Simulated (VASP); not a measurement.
# Sr (Im-3m) in VASP: further runs

Runs on Sr. Level: PBEsol. Tasks: relaxation of cell and atoms, single point.

All numbers are computed with VASP 6.6.1; they aren't measurements. Logs are shortened: lines on timing, memory, paths and dates and some standing lists are left out, and cuts for length are marked.

## (1) The cell of the first run

Symmetry: Im-3m, No. 229, cubic system. The conventional cell has a = 3.721 Å, b = 3.721 Å, c = 3.721 Å, α = 90.00°, β = 90.00°, γ = 90.00°. Sr (site symmetry m-3m) has 14 Sr at 3.22 to 3.72 Å within 4.2 Å.

This isn't the form of Sr at room conditions, which is fcc.

## (2) Relaxation of cell and atoms, PBEsol, target pressure 23 GPa, at which the enthalpy is minimised

Input file INCAR:

```
SYSTEM = Sr
ALGO = Normal
EDIFF = 1E-6
EDIFFG = -0.005
ENCUT = 600
GGA = PS
IBRION = 2
ISIF = 3
ISMEAR = -1
LASPH = .True.
LCHARG = .False.
LREAL = .False.
LWAVE = .False.
NELM = 100
NSW = 60
PREC = Accurate
PSTRESS = 230.0
SIGMA = 0.05
```

Input file KPOINTS:

```
k-points
0
Gamma
  15 15 15
  0 0 0
```

Input file POSCAR:

```
Sr
1.0
   -1.8602812653      1.8602812653      1.8602812653
    1.8602812653     -1.8602812653      1.8602812653
    1.8602812653      1.8602812653     -1.8602812653
Sr
1
Direct
    0.0000000000      0.0000000000      0.0000000000
```

Potentials or basis: VASP PAW PBE potentials, release 64 (Sr_sv).

On the command line:

```console
$ cat potpaw_PBE.64/Sr_sv/POTCAR > POTCAR
$ mpirun -np 1 vasp_std > vasp.out
```

OUTCAR:

```text
SYSTEM = Sr
   EDIFF = 1E-6
   EDIFFG = -0.005
   ENCUT = 600
   GGA = PS
   IBRION = 2
   ISIF = 3
   ISMEAR = -1
   LASPH = .True.
   LREAL = .False.
   NELM = 100
   NSW = 60
   PREC = Accurate
   PSTRESS = 230.0

 ion  position               nearest neighbor table
   1  0.000  0.000  0.000-

  LATTYP: Found a body centered cubic cell.
 ALAT       =     3.7205625306

  Lattice vectors:

 A1 = (  -1.8602812653,   1.8602812653,   1.8602812653)
 A2 = (   1.8602812653,  -1.8602812653,   1.8602812653)
 A3 = (   1.8602812653,   1.8602812653,  -1.8602812653)

Analysis of symmetry for initial positions (statically):
=====================================================================
 Subroutine PRICEL returns:
 Original cell was already a primitive cell.

 Routine SETGRP: Setting up the symmetry group for a
 body centered cubic supercell.

 Subroutine GETGRP returns: Found 48 space group operations
 (whereof 48 operations were pure point group operations)
 out of a pool of 48 trial point group operations.

The static configuration has the point symmetry O_h .

Analysis of symmetry for dynamics (positions and initial velocities):
=====================================================================
 Subroutine PRICEL returns:
 Original cell was already a primitive cell.

 Routine SETGRP: Setting up the symmetry group for a
 body centered cubic supercell.

 Subroutine GETGRP returns: Found 48 space group operations
 (whereof 48 operations were pure point group operations)
 out of a pool of 48 trial point group operations.

The dynamic configuration has the point symmetry O_h .

 Subroutine INISYM returns: Found 48 space group operations
 (whereof 48 operations are pure point group operations),
 and found     1 'primitive' translations

----------------------------------------------------------------------------------------

                                     Primitive cell

  volume of cell :      25.7511

  direct lattice vectors                    reciprocal lattice vectors
    -1.860281265  1.860281265  1.860281265     0.000000000  0.268776560  0.268776560
     1.860281265 -1.860281265  1.860281265     0.268776560  0.000000000  0.268776560
     1.860281265  1.860281265 -1.860281265     0.268776560  0.268776560  0.000000000

  length of vectors
     3.222101668  3.222101668  3.222101668     0.380107457  0.380107457  0.380107457
[... 92 lines left out ...]
   EMIN   =  10.00;   EMAX   =-10.00  energy-range for DOS
   EFERMI =   0.00;   METHOD = LEGACY
   ISMEAR =    -1;   SIGMA  =   0.05  broadening in eV -4-tet -1-fermi 0-gaus
   EFERMI_NEDOS =   21; number of points for ismear=-14 and -15
   IALGO  =     38    algorithm
   IMIX   =      4    mixing-type and parameters
     AMIX     =   0.40;   BMIX     =  1.00
     AMIX_MAG =   1.60;   BMIX_MAG =  1.00
  volume/ion in A,a.u.               =      25.75       173.78
  Fermi-wavevector in a.u.,A,eV,Ry     =   1.194381  2.257053 19.409336  1.426546
  Thomas-Fermi vector in A             =   2.330372
   LORBIT       =      0    0 simple, 1 ext, 2 COOP (PROOUT), +10 PAW based schemes
   GGA     = PS    functional components
   LHFCALC =     F    Hartree Fock is set to
   AEXX    =    0.0000 exact exchange contribution
   IVDW    =     0    specifies the selected vdW correction
   LEPSILON=     F    determine dielectric tensor
   LRPA    =     F    only Hartree local field effects (RPA)
 conjugate gradient relaxation of ions
 non-spin polarized calculation
  energy-cutoff  :      600.00
  volume of cell :       25.75
 maximum number of plane-waves:       897
 NGX is ok and might be reduce to    28

--------------------------------------- Ionic step        1  -------------------------------------------

 number of electron      10.0000000 magnetization

 Free energy of the ion-electron system (eV)
  ---------------------------------------------------
  ext. energy  EPLUGINS =         0.00000000
  ---------------------------------------------------
  free energy    TOTEN  =        -0.62762003 eV

  energy without entropy =       -0.62211866  energy(sigma->0) =       -0.62486935

------------------------ aborting loop because EDIFF is reached ----------------------------------------

  FORCE on cell =-STRESS in cart. coord.  units (eV):
  Direction    XX          YY          ZZ          XY          YZ          ZX
  --------------------------------------------------------------------------------------
  -------------------------------------------------------------------------------------
  Total        3.9286918      3.9286918      3.9286918      0.0000000      0.0000000     -0.0000000
  in kB      244.4346188    244.4346188    244.4346188      0.0000000      0.0000000     -0.0000000
  external PRESSURE =      14.4346188 kB  Pullay stress =     230.0000000 kB
[... 61 lines left out ...]
--------------------------------------- Ionic step        3  -------------------------------------------

 number of electron      10.0000000 magnetization

 Free energy of the ion-electron system (eV)
  ---------------------------------------------------
  ext. energy  EPLUGINS =         0.00000000
  ---------------------------------------------------
  free energy    TOTEN  =        -0.70841277 eV

  energy without entropy =       -0.70310150  energy(sigma->0) =       -0.70575714

 E-fermi :   4.5884     XC(G=0): -10.1542

 val. band max:        4.5441277617   @ k =   0.3333   0.2667  -0.0000
 cond. band min:       4.5890468173   @ k =  -0.3333   0.4667   0.2000
 fundamental gap:      0.0449190556
 Fermi energy:         4.5884397327

 k-point     1 :       0.0000    0.0000    0.0000
  band No.  band energies     occupation
      1     -30.9019      2.00000
      2     -12.0157      2.00000
      3     -12.0157      2.00000
      4     -12.0157      2.00000
      5       0.6230      2.00000
      6       7.9295      0.00000
      7       7.9295      0.00000
      8       7.9295      0.00000
      9      10.4889      0.00000
[... 265 lines left out ...]
 k-point    24 :       0.4000    0.2000    0.0000
  band No.  band energies     occupation
      1     -30.5411      2.00000
      2     -13.7003      2.00000
      3     -12.8956      2.00000
      4     -12.2220      2.00000
      5       4.0317      1.99997
      6       5.6567      0.00000
      7       6.7424      0.00000
      8      10.4059      0.00000
      9      11.8955      0.00000

 [... further k-points ...]

------------------------ aborting loop because EDIFF is reached ----------------------------------------

  FORCE on cell =-STRESS in cart. coord.  units (eV):
  Direction    XX          YY          ZZ          XY          YZ          ZX
  --------------------------------------------------------------------------------------
  -------------------------------------------------------------------------------------
  Total        3.7768623      3.7768623      3.7768623      0.0000000     -0.0000000      0.0000000
  in kB      230.1106354    230.1106354    230.1106354      0.0000000     -0.0000000      0.0000000
  external PRESSURE =       0.1106354 kB  Pullay stress =     230.0000000 kB
[... 20 lines left out ...]
  energy  without entropy=       -0.7031014982  energy(sigma->0) =       -0.70575714

  enthalpy is  TOTEN    =         3.0666336064 eV   P V=        3.7750463789

 reached required accuracy - stopping structural energy minimisation
```

CONTCAR:

```text
Sr
   1.00000000000000
    -1.8733331379229945    1.8733331379229945    1.8733331379229945
     1.8733331379229945   -1.8733331379229945    1.8733331379229945
     1.8733331379229945    1.8733331379229945   -1.8733331379229945
  Sr
     1
Direct
     0.0000000000000000    0.0000000000000000    0.0000000000000000

  0.00000000E+00  0.00000000E+00  0.00000000E+00
```

Wall time 31 s (1 thread of Intel Xeon 8481C, shared host); peak memory 0.19 GiB.

Results:

* Free energy: -0.7084 eV
* Relaxed volume: 26.30 Å³/atom
* Relaxed cell: a = 3.245 Å, b = 3.245 Å, c = 3.245 Å, α = 109.47°, β = 109.47°, γ = 109.47°
* Space group after relaxing (to 0.1 Å): Im-3m (No. 229)
* Energy change on relaxing (the run minimises the enthalpy): -80.8 meV/atom
* Ionic steps: 3
* Pressure after relaxing: 23.0 GPa
* Band gap on the k mesh: zero (bands 5 and 6 overlap by 2.47 eV)

Step by step:
```
step  energy change (eV)  largest force (eV/Å)  pressure (GPa)  volume (Å³)
   1              0.0000                0.0000           24.44        25.75
   2             -0.1271                0.0000           22.17        26.63
   3             -0.0808                0.0000           23.01        26.30
```

Final structure:
```
Sr
1.0
    -1.87333    1.87333    1.87333
     1.87333   -1.87333    1.87333
     1.87333    1.87333   -1.87333
Sr
1
Direct
  0.00000 0.00000 0.00000
```

Caveat: the cell is relaxed towards a set pressure, so the run minimises the enthalpy, not the energy; the PAW data sets were made with another functional, which shifts forces and pressure a little.

## (3) Single point, PBEsol

This run uses another cell than the first one, of 26.19 Å³/atom.

Input file INCAR:

```
  PREC = Accurate
  ENCUT = 520
  EDIFF = 1E-6
  ISMEAR = -1
  SIGMA = 0.05
  LREAL = F
  LASPH = T
  NELM = 100
  ALGO = Normal
  ISIF = 2
  LWAVE = F
  LCHARG = F
  GGA = PS
  NBANDS = 11
```

Input file KPOINTS:

```
Automatic mesh
0
Gamma
  15 15 15
```

Input file POSCAR:

```
Sr
1.0
   -1.8707789847      1.8707789847      1.8707789847
    1.8707789847     -1.8707789847      1.8707789847
    1.8707789847      1.8707789847     -1.8707789847
Sr
1
Direct
    0.0000000000      0.0000000000      0.0000000000
```

Potentials or basis: VASP PAW PBE potentials, release 64 (Sr_sv).

On the command line:

```console
$ cat potpaw_PBE.64/Sr_sv/POTCAR > POTCAR
$ mpirun -np 1 vasp_std > vasp.out
```

Wall time 20 s (1 thread of Intel Xeon 8481C, shared host); peak memory 0.16 GiB.

It converged, with:

```yaml
Free_energy: -0.6929 eV
Pressure: 23.3 GPa
Band_gap_on_the_k_mesh: zero (bands 5 and 6 overlap by 2.49 eV)
```

Levels at points of the mesh, in eV from the Fermi level:
```csv
k point,band 3,band 4,band 5,band 6,band 7,band 8
"(0.00, 0.00, 0.00)",-16.59,-16.59,-3.96,3.34,3.34,3.34
```

Caveat: the cell stands under pressure; the PAW data sets were made with another functional, which shifts forces and pressure a little.

## (4) Single point, PBEsol

This run uses another cell than the first one, of 26.19 Å³/atom.

Input file INCAR:

```
SYSTEM = Sr
PREC = Accurate
ENCUT = 520
EDIFF = 1E-6
ISMEAR = -1
SIGMA = 0.05
LREAL = .FALSE.
LASPH = .TRUE.
NELM = 80
ALGO = Normal
ISIF = 2
LWAVE = .FALSE.
LCHARG = .FALSE.
GGA = PS
NBANDS = 11
```

Input file KPOINTS:

```
regular mesh
0
G
  15 15 15
  0 0 0
```

POSCAR is that of step 3.

On the command line:

```console
$ cat potpaw_PBE.64/Sr_sv/POTCAR > POTCAR
$ mpirun -np 1 vasp_std > vasp.out
```

It took 20 s on 1 thread of Intel Xeon 8481C, shared host; peak memory 0.16 GiB.

The run converged. Its results:

```
Free energy            : -0.6929 eV
Pressure               : 23.3 GPa
Band gap on the k mesh : zero (bands 5 and 6 overlap by 2.49 eV)
```

Levels at points of the mesh, in eV from the Fermi level:
| k point | band 1 | band 2 | band 3 | band 4 | band 5 | band 6 | band 7 | band 8 | band 9 | band 10 |
| --- | --- | --- | --- | --- | --- | --- | --- | --- | --- | --- |
| (0.00, 0.00, 0.00) | -35.49 | -16.59 | -16.59 | -16.59 | -3.96 | 3.34 | 3.34 | 3.34 | 5.91 | 5.91 |

Caveat: the cell stands under pressure; the PAW data sets were made with another functional, which shifts forces and pressure a little.

The gap in the log of VASP goes by the Fermi energy; the results here count the filled bands.